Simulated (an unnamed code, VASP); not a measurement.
**One calculation of PbSe, two programs**

The input INCAR:

```
ALGO     = Normal         # electronic algorithm
EDIFF    = 1E-7           # SCF threshold, eV
EDIFFG   = -0.01          # ionic threshold
ENCUT    = 600            # plane-wave cutoff, eV
GGA      = PE             # functional
IBRION   = 2              # ionic algorithm
ISIF     = 3              # what is computed and relaxed
ISMEAR   = 0              # smearing method
LASPH    = T              # aspherical terms in the spheres
LCHARG   = F              # write CHGCAR
LREAL    = F              # projectors in reciprocal space
LWAVE    = F              # write WAVECAR
NELM     = 80             # most SCF steps
NSW      = 100            # ionic steps
PREC     = Accurate       # precision mode
SIGMA    = 0.01           # smearing width, eV
```

Contents of KPOINTS:

```
k-points
0
Gamma
  12 12 6
```

Contents of POSCAR:

```
PbSe
1.0
    4.2699760000      0.0000000000      0.0000000000
   -2.1349880000      3.6979077000      0.0000000000
    0.0000000000      0.0000000000      7.6462667000
Pb Se
2 2
Direct
    0.6666667000      0.3333333000      0.7500000000
    0.3333333000      0.6666667000      0.2500000000
    0.0000000000      0.0000000000      0.0000000000
    0.0000000000      0.0000000000      0.5000000000
```

Input for the unnamed code:

```yaml
crystal:
  lattice:
    - [4.269976, 0.0, 0.0]
    - [-2.134988, 3.6979077, 0.0]
    - [0.0, 0.0, 7.6462667]
  atoms:
    - { symbol: Pb, position: [0.6666667, 0.3333333, 0.75] }
    - { symbol: Pb, position: [0.3333333, 0.6666667, 0.25] }
    - { symbol: Se, position: [0.0, 0.0, 0.0] }
    - { symbol: Se, position: [0.0, 0.0, 0.5] }
basis:
  ecutwfc: 420
kpoints:
  mp_grid: { grid: [12, 12, 6] }
hamiltonian:
  xc: pbe
scf:
  occupations: { method: gaussian, width: 0.01 }
output:
  forces: true
  stress: true
  eigenvalues: true
  write_density: true
  write_potential: true
  elf: true
  volumetric_format: npy
relax:
  adjacent_minimum: "off"
  f_tol: 0.01
  max_steps: 80
  cell: { stress_tol: 0.05 }
```

Alike in both runs: task relaxation of cell and atoms; functional PBE; k mesh 12 × 12 × 6; occupations gaussian, width 0.01 eV; no spin polarisation.

|  | VASP | unnamed code |
| --- | --- | --- |
| version | VASP 6.6.1 | unnamed code |
| potentials or method | VASP PAW PBE potentials, release 64 (Pb_d, Se) | scalar-relativistic, plane waves, PAW |
| plane-wave cutoff (eV) | 600 | 420 |
| valence electrons in the cell | 40 | 60 |

|  | VASP | unnamed code | unnamed code less VASP |
| --- | --- | --- | --- |
| gap on the k mesh at the Fermi level, each at its own relaxed structure (eV) | 0.21 | 0.20 | -0.004 |
| relaxed volume (Å³/atom) | 30.18 | 30.18 | 0.000 |
| relaxed length of the cell vector where the two differ most in proportion (Å) | 4.270 | 4.270 | 0.0000 |

VASP's potentials hold 40 valence electrons a cell and the unnamed code's 60, so a difference there can come from the potentials and not from the codes.

Neither program's run includes spin-orbit coupling. Noted on VASP's run: the relaxation stopped at its first step, so nothing moved.

How long it took:

|  | unnamed code | VASP |
| --- | --- | --- |
| wall time | 33 s | not given |
| run on | 1 thread | 1 core |
| processor | Arm Neoverse V2 | Intel Xeon 8259CL |
| launch command | `dft run input.yaml --threads 1 --pin off --max-ram 3072MiB --backend cpu --events-out ev --progress --plain --runs-dir out` | `mpirun -np 1 vasp_std > vasp.out` |

Each time is that of a single run on a host shared with other jobs, which can slow it. The unnamed code's time covers its whole relaxation, of 2 steps. The unnamed code was a development build.
